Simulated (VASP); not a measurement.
# MoWSe3S (an interface model) in VASP: single point with PBEsol+D3(BJ)

Aim: the single point of MoWSe3S (an interface model) with PBEsol+D3(BJ).

Everything below comes from runs of VASP 6.6.1. Logs are shortened: lines on timing, memory, paths and dates and some standing lists are left out, and cuts for length are marked.

### 1 The cell of the first run

The cell holds layers of an interface, 6 atoms: a = 3.208 Å, b = 3.208 Å, c = 24.760 Å, α = 90.00°, β = 90.00°, γ = 120.00°.

### 2 Single point, PBEsol+D3(BJ)

Contents of INCAR:

```
SYSTEM = MoWSe3S
ALGO = Normal
DIPOL = 0.5 0.5 0.502
EDIFF = 1E-6
ENCUT = 400
GGA = PS
GGA_COMPAT = .FALSE.
IDIPOL = 3
ISIF = 2
ISMEAR = 0
IVDW = 12
LASPH = .TRUE.
LCHARG = .FALSE.
LDIPOL = .TRUE.
LREAL = .FALSE.
LWAVE = .FALSE.
NBANDS = 35
NELM = 120
NELMDL = -8
PREC = Accurate
SIGMA = 0.04
```

Contents of KPOINTS:

```
k-points
0
G
  12 12 1
  0 0 0
```

Contents of POSCAR:

```
MoWSe3S
1.0
    3.2080239989      0.0000000000      0.0000000000
   -1.6040119995      2.7782302790      0.0000000000
    0.0000000000      0.0000000000     24.7600000000
Se W Mo S
3 1 1 1
Direct
    0.6666666667      0.3333333333      0.3069091847
    0.6666666667      0.3333333333      0.4435208027
    0.0000000000      0.0000000000      0.5630316884
    0.3333333333      0.6666666667      0.3752965950
    0.3333333333      0.6666666667      0.6311808739
    0.0000000000      0.0000000000      0.6925810491
```

Potentials or basis: VASP PAW PBE potentials, release 64 (Se, W_sv, Mo_sv, S).

The run is started by

```bash
cat potpaw_PBE.64/Se/POTCAR potpaw_PBE.64/W_sv/POTCAR potpaw_PBE.64/Mo_sv/POTCAR potpaw_PBE.64/S/POTCAR > POTCAR
mpirun -np 1 vasp_std > vasp.out
```

OUTCAR:

```text
SYSTEM = MoWSe3S
   EDIFF = 1E-6
   ENCUT = 400
   GGA = PS
   ISIF = 2
   ISMEAR = 0
   IVDW = 12
   LASPH = .TRUE.
   LREAL = .FALSE.
   NELM = 120
   NELMDL = -8
   PREC = Accurate
 IVDW          = 12

 ion  position               nearest neighbor table
   1  0.667  0.333  0.307-   4 2.51   4 2.51   4 2.51
   2  0.667  0.333  0.444-   4 2.51   4 2.51   4 2.51
   3  0.000  0.000  0.563-   5 2.51   5 2.51   5 2.51
   4  0.333  0.667  0.375-   2 2.51   2 2.51   2 2.51   1 2.51   1 2.51   1 2.51
   5  0.333  0.667  0.631-   6 2.40   6 2.40   6 2.40   3 2.51   3 2.51   3 2.51
   6  0.000  0.000  0.693-   5 2.40   5 2.40   5 2.40

  LATTYP: Found a hexagonal cell.
 ALAT       =     3.2080239989
 C/A-ratio  =     7.7181467497

  Lattice vectors:

 A1 = (   3.2080239989,   0.0000000000,   0.0000000000)
 A2 = (  -1.6040119995,   2.7782302790,   0.0000000000)
 A3 = (   0.0000000000,   0.0000000000,  24.7600000000)

Analysis of symmetry for initial positions (statically):
=====================================================================
 Subroutine PRICEL returns:
 Original cell was already a primitive cell.

 Routine SETGRP: Setting up the symmetry group for a
 hexagonal supercell.

 Subroutine GETGRP returns: Found  6 space group operations
 (whereof  6 operations were pure point group operations)
 out of a pool of 24 trial point group operations.

The static configuration has the point symmetry C_3v.

Analysis of symmetry for dynamics (positions and initial velocities):
=====================================================================
 Subroutine PRICEL returns:
 Original cell was already a primitive cell.

 Routine SETGRP: Setting up the symmetry group for a
 hexagonal supercell.

 Subroutine GETGRP returns: Found  6 space group operations
 (whereof  6 operations were pure point group operations)
 out of a pool of 24 trial point group operations.

The dynamic configuration has the point symmetry C_3v.

 Subroutine INISYM returns: Found  6 space group operations
 (whereof  6 operations are pure point group operations),
 and found     1 'primitive' translations

----------------------------------------------------------------------------------------

                                     Primitive cell

  volume of cell :     220.6767

  direct lattice vectors                    reciprocal lattice vectors
     3.208023999  0.000000000  0.000000000     0.311718366  0.179970683  0.000000000
[... 97 lines left out ...]
   TEBEG  =    0.0;   TEEND  =   0.0 temperature during run
   PSTRESS=    0.0 pullay stress
   NELECT =      52.0000    total number of electrons
   NUPDOWN=      -1.0000    fix difference up-down
   EMIN   =  10.00;   EMAX   =-10.00  energy-range for DOS
   EFERMI =   0.00;   METHOD = LEGACY
   ISMEAR =     0;   SIGMA  =   0.04  broadening in eV -4-tet -1-fermi 0-gaus
   EFERMI_NEDOS =   21; number of points for ismear=-14 and -15
   IALGO  =     38    algorithm
   IMIX   =      4    mixing-type and parameters
     AMIX     =   0.40;   BMIX     =  1.00
     AMIX_MAG =   1.60;   BMIX_MAG =  1.00
  volume/ion in A,a.u.               =      36.78       248.20
  Fermi-wavevector in a.u.,A,eV,Ry     =   1.011169  1.910832 13.911453  1.022463
  Thomas-Fermi vector in A             =   2.144202
   LORBIT       =      0    0 simple, 1 ext, 2 COOP (PROOUT), +10 PAW based schemes
   GGA     = PS    functional components
   LHFCALC =     F    Hartree Fock is set to
   AEXX    =    0.0000 exact exchange contribution
   IVDW    =    12    specifies the selected vdW correction
   LEPSILON=     F    determine dielectric tensor
   LRPA    =     F    only Hartree local field effects (RPA)
 non-spin polarized calculation
 Gauss-broadening in eV      SIGMA  =   0.04
  energy-cutoff  :      400.00
  volume of cell :      220.68
 maximum number of plane-waves:      4032
 NGX is ok and might be reduce to    24
   NGX = 11   NGY = 11   NGZ = 81

 dipolmoment           0.000000      0.000000     -0.000035 electrons x Angstroem

 number of electron      52.0000002 magnetization

 dipolmoment           0.000000      0.000000      0.036629 electrons x Angstroem

 Free energy of the ion-electron system (eV)
  ---------------------------------------------------
  ext. energy  EPLUGINS =         0.00000000
  ---------------------------------------------------
  free energy    TOTEN  =       -45.64322052 eV

  energy without entropy =      -45.64322052  energy(sigma->0) =      -45.64322052

 E-fermi :   1.2549     XC(G=0):  -6.0803

 val. band max:        0.8645773474   @ k =   0.0000   0.0000   0.0000
 cond. band min:       2.1295633292   @ k =   0.1667   0.1667   0.0000
 fundamental gap:      1.2649859818
 Fermi energy:         1.2549104112

 k-point     1 :       0.0000    0.0000    0.0000
  band No.  band energies     occupation
      1     -73.1277      2.00000
      2     -60.1306      2.00000
      3     -37.4459      2.00000
      4     -37.2243      2.00000
      5     -37.2243      2.00000
      6     -34.3496      2.00000
[... 711 lines left out ...]
     34       6.0492      0.00000
     35       6.1022      0.00000

------------------------ aborting loop because EDIFF is reached ----------------------------------------

 vacuum level on the upper side and lower side of the slab       (xc-potential included)         0.177        -0.533

 Edisp (eV)   -2.16921

 E8    (eV) :    -1.4586

  FORCE on cell =-STRESS in cart. coord.  units (eV):
  Direction    XX          YY          ZZ          XY          YZ          ZX
  --------------------------------------------------------------------------------------
  -------------------------------------------------------------------------------------
  Total       0.18268     0.18268     0.16086    -0.00000     0.00000    -0.00000
  in kB       1.32629     1.32629     1.16790    -0.00000     0.00000    -0.00000
  external pressure =        1.27 kB  Pullay stress =        0.00 kB

 VOLUME and BASIS-vectors are now :
 -----------------------------------------------------------------------------
  energy-cutoff  :      400.00
  volume of cell :      220.68
      direct lattice vectors                 reciprocal lattice vectors
     3.208023999  0.000000000  0.000000000     0.311718366  0.179970683  0.000000000
    -1.604011999  2.778230279  0.000000000     0.000000000  0.359941365  0.000000000
     0.000000000  0.000000000 24.760000000     0.000000000  0.000000000  0.040387722

 POSITION                                       TOTAL-FORCE (eV/Angst)
 -----------------------------------------------------------------------------------
      1.60401      0.92608      7.59907        -0.000000      0.000000     -0.066553
      1.60401      0.92608     10.98158        -0.000000      0.000000      0.064628
      0.00000      0.00000     13.94066         0.000000     -0.000000     -0.049035
     -0.00000      1.85215      9.29234         0.000000      0.000000      0.000161
     -0.00000      1.85215     15.62804         0.000000     -0.000000      0.045540
      0.00000      0.00000     17.14831         0.000000      0.000000      0.005259
 -----------------------------------------------------------------------------------
    total drift:                                0.000000     -0.000000     -0.000408

  FREE ENERGIE OF THE ION-ELECTRON SYSTEM (eV)
  ---------------------------------------------------
  free  energy   TOTEN  =       -47.8124335028 eV

  energy  without entropy=      -47.8124335028  energy(sigma->0) =      -47.81243350

 vacuum level on the upper side and lower side of the slab         6.451         5.728
```

stdout:

```text
POSCAR found type information on POSCAR SeW MoS
 POSCAR found :  4 types and       6 ions
 scaLAPACK will be used
 -----------------------------------------------------------------------------
|                                                                             |
|                                                                             |
|     You enforced a specific xc type in the INCAR file but a different       |
|     I HOPE YOU KNOW WHAT YOU ARE DOING!                                     |
|                                                                             |
 -----------------------------------------------------------------------------

 LDA part: xc-table for (Slater+PW92), standard interpolation
 POSCAR, INCAR and KPOINTS ok, starting setup
 FFT: planning ... GRIDC
 FFT: planning ... GRID_SOFT
 FFT: planning ... GRID
 WAVECAR not read
 entering main loop
```

It took 3.8 min on 1 thread of Intel Xeon (Emerald Rapids), shared host; peak memory 0.37 GiB.

Results:

```yaml
Free_energy: -47.8124 eV
Largest_force: 0.067 eV/Å
Band_gap_on_the_k_mesh: 1.26 eV (least direct gap 1.45 eV)
Dispersion_energy_per_atom: -0.362 eV
```

Forces in eV/Å, atoms in the order of the input:
```
Se   0.000  0.000 -0.067
Se   0.000  0.000  0.065
Se   0.000  0.000 -0.049
W    0.000  0.000  0.000
Mo   0.000  0.000  0.046
S    0.000  0.000  0.005
```

Caveat: the PAW data sets were made with another functional, which shifts forces and pressure a little; spin-orbit coupling is left out, which moves the levels of the heavy elements.
